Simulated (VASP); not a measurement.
Write the native input for VASP 6.6.1 that does the following.

| Property | Result |
| --- | --- |
| Task | single point |
| Functional | PBE |
| Potentials or basis | VASP PAW PBE potentials, release 64 (Ca_sv, Ge_d, N) |
| Cutoff | 520 eV |
| k mesh | 6 × 6 × 4 |
| Occupations | gaussian, width 0.1 eV |
| Spin | no spin polarisation |
| Dipole correction | no |
| Further INCAR settings | ALGO = Fast; EDIFF = 1e-06; NBANDS = 44 |

The structure of CaGe4N lies in POSCAR:

```
CaGe4N
1.0
    5.0361632345      0.0000000000      0.0000000000
   -2.5180816173      4.3614452986      0.0000000000
    0.0000000000      0.0000000000      5.1563467754
Ca Ge N
1 4 1
Direct
    0.0000000000      0.0000000000      0.0000000000
    0.3333333333      0.6666666667      0.0000000000
    0.6666666667      0.3333333333      0.0000000000
    0.3333333333      0.6666666667      0.5000000000
    0.6666666667      0.3333333333      0.5000000000
    0.0000000000      0.0000000000      0.5000000000
```

The cell was generated, and may not be a known phase.

One way to write it, as run:

INCAR

```
SYSTEM = CaGe4N
  ALGO = Fast
  EDIFF = 1E-6
  ENCUT = 520
  GGA = PE
  ISIF = 2
  ISMEAR = 0
  LASPH = .True.
  LCHARG = .False.
  LREAL = .False.
  LWAVE = .False.
  NBANDS = 44
  NELM = 80
  PREC = Accurate
  SIGMA = 0.1
```

KPOINTS

```
k-points
0
Gamma
  6 6 4
  0 0 0
```

Potentials or basis: VASP PAW PBE potentials, release 64 (Ca_sv, Ge_d, N).

Command:

```sh
$ cat potpaw_PBE.64/Ca_sv/POTCAR potpaw_PBE.64/Ge_d/POTCAR potpaw_PBE.64/N/POTCAR > POTCAR
$ mpirun -np 1 vasp_std > vasp.out
```

Results of the run:

```yaml
Pressure: 0.0 GPa
Band_gap_on_the_k_mesh: zero (an odd number of electrons rules out a gap without spin polarisation)
```

Caveat: an odd number of electrons without spin polarisation forces a metal; a magnetic or distorted state may lie lower.

It took 13 min on 1 thread of Oxide Virtual Turin-like Processor, with other jobs on the host, peak memory 0.26 GiB.
